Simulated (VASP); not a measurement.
Write the native input for VASP 6.6.1 that does the following.

```yaml
Task: single point
Functional: PBE
Potentials_or_basis: VASP PAW PBE potentials, release 64 (Cs_sv, H)
Cutoff: 520 eV
k_mesh: 6 × 6 × 2
Occupations: fermi-dirac, width 0.19 eV
Spin: no spin polarisation
Dipole_correction: no
Further_INCAR_settings: ALGO = Normal; EDIFF = 1e-07; NBANDS = 18
```

The structure of CsH lies in POSCAR:

```
CsH
1.0
    5.3394202767     -0.0000000001      0.0000000000
   -2.6697101383      4.6240736011      0.0000000000
    0.0000000000      0.0000000000      6.3516047824
Cs H
2 2
Direct
    0.3546728707      0.6954195105     -0.0708776782
    0.6462155633      0.3051722619      0.4447787759
    0.2946873062      0.6041878311      0.5206841599
    0.5881508510      0.3177804090      0.9993491751
```

These files were run (other wordings do the same):

INCAR

```
SYSTEM = CsH
PREC = Accurate ; ENCUT = 520
EDIFF = 1E-7 ; ISMEAR = -1
SIGMA = 0.19 ; LREAL = .FALSE.
LASPH = .TRUE. ; NELM = 80
ALGO = Normal ; ISIF = 2
LWAVE = .FALSE. ; LCHARG = .FALSE.
GGA = PE ; NBANDS = 18
```

KPOINTS

```
regular mesh
0
G
  6 6 2
  0 0 0
```

Potentials or basis: VASP PAW PBE potentials, release 64 (Cs_sv, H).

Launch:

```sh
$ cat potpaw_PBE.64/Cs_sv/POTCAR potpaw_PBE.64/H/POTCAR > POTCAR
$ mpirun -np 1 vasp_std > vasp.out
```

It gave:

```json
{"Pressure": "0.8 GPa", "Largest force": "0.570 eV/Å", "Band gap on the k mesh": "2.79 eV (least direct gap 2.80 eV)"}
```

Caveat: the k points lie up to 0.49 Å⁻¹ apart; the atoms stand as in a frame of molecular dynamics; spin-orbit coupling is left out, which moves the levels of the heavy elements.

Wall time 3 min on 1 thread of Intel Xeon 8259CL (shared host), peak memory 0.3 GiB.
